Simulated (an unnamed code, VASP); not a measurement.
## One calculation of Au, two programs

File INCAR:

```
SYSTEM = Au
PREC = Accurate ; ENCUT = 520
EDIFF = 1E-6 ; ISMEAR = 0
SIGMA = 0.15 ; LREAL = .FALSE.
LASPH = .TRUE. ; NELM = 60
ALGO = Fast ; ISIF = 2
LWAVE = .FALSE. ; LCHARG = .TRUE.
LELF = .TRUE. ; LVHAR = .TRUE.
NBANDS = 18
```

File KPOINTS:

```
regular mesh
0
G
  21 21 12
  0 0 0
```

POSCAR

```
Au
1.0
    3.0614331787      0.0000000000      0.0000000000
   -1.5307165893      2.6512789047      0.0000000000
    0.0000000000      0.0000000000      4.3789075123
Au
2
Direct
    0.3333333333      0.6666666667      0.7500000000
    0.6666666667      0.3333333333      0.2500000000
```

Input for the unnamed code:

```yaml
crystal:
  lattice:
    - [3.0614331787, 0.0, 0.0]
    - [-1.5307165893, 2.6512789047, 0.0]
    - [0.0, 0.0, 4.3789075123]
  atoms:
    - { symbol: Au, position: [0.3333333333, 0.6666666667, 0.75] }
    - { symbol: Au, position: [0.6666666667, 0.3333333333, 0.25] }
basis:
  ecutwfc: 420
kpoints:
  mp_grid: { grid: [21, 21, 12] }
hamiltonian:
  xc: lda
scf:
  occupations: { method: gaussian, width: 0.15 }
output:
  forces: true
  stress: true
  eigenvalues: true
```

Alike in both runs: task single point; functional LDA; k mesh 21 × 21 × 12; occupations gaussian, width 0.15 eV; no spin polarisation.

|  | VASP | unnamed code |
| --- | --- | --- |
| version | VASP 6.6.1 | unnamed code |
| potentials or method | VASP PAW LDA potentials, release 64 (Au) | scalar-relativistic, plane waves, PAW |
| plane-wave cutoff (eV) | 520 | 420 |
| valence electrons in the cell | 22 | 38 |

```csv
,VASP,unnamed code,unnamed code less VASP
gap on the k mesh at the Fermi level (eV),none,none,-
pressure (GPa),-7.2,-7.6,-0.42
"traceless stress, the component that is largest in VASP (GPa)",5.69,5.49,-0.196
```

LDA's correlation is that of Perdew and Zunger in VASP and of Perdew and Wang (1992) in the unnamed code. A gap of «none» marks a metal or a gap that the smearing closes. VASP's potentials hold 22 valence electrons a cell and the unnamed code's 38, so a difference there can come from the potentials and not from the codes.

Spin-orbit coupling is off throughout.
